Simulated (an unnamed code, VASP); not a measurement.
## TiSe3: VASP beside the unnamed code

```xyz
4
Lattice="5.6264 0.0000 0.0000 -2.8132 4.8726 0.0000 0.0000 0.0000 3.5185" Properties=species:S:1:pos:R:3 pbc="T T T"
Ti    0.0000    0.0000    1.7593
Se    3.7595    0.0000    0.0000
Se   -1.8797    3.2558    0.0000
Se    0.9334    1.6168    0.0000
```

Alike in both runs: task relaxation of cell and atoms; functional PBE; k mesh 6 × 6 × 6; occupations gaussian, width 0.1 eV; no spin polarisation.

|  | VASP | unnamed code |
| --- | --- | --- |
| version | VASP 6.6.1 | unnamed code |
| potentials or method | VASP PAW PBE potentials, release 64 (Ti_sv, Se) | scalar-relativistic, plane waves, PAW |
| plane-wave cutoff (eV) | 600 | 420 |
| valence electrons in the cell | 30 | 60 |

|  | VASP | unnamed code | unnamed code less VASP |
| --- | --- | --- | --- |
| gap on the k mesh at the Fermi level, each at its own relaxed structure (eV) | none | none | - |
| relaxed volume (Å³/atom) | 24.11 | 24.10 | -0.008 |
| relaxed length of the cell vector where the two differ most in proportion (Å) | 3.505 | 3.488 | -0.0175 |

A gap of «none» marks a metal or a gap that the smearing closes. VASP's potentials hold 30 valence electrons a cell and the unnamed code's 60, so a difference there can come from the potentials and not from the codes.

How long it took:

|  | VASP | unnamed code |
| --- | --- | --- |
| wall time | not given | 51 s |
| run on | 1 core | 1 thread |
| processor | Intel Xeon Platinum 8488C (Sapphire Rapids) | Intel Xeon at 2.5 GHz (Skylake/Cascade Lake) |
| launch command | `mpirun -np 1 vasp_std > vasp.out` | `dft run input.yaml --threads 1 --pin off --max-ram 2560MiB --backend cpu --events-out ev --progress --plain --runs-dir out` |

Each time is that of a single run on a shared host, so it is rough. The unnamed code's time covers its whole relaxation, of 4 steps. The unnamed code was a development build. These times show the scale of the cost.
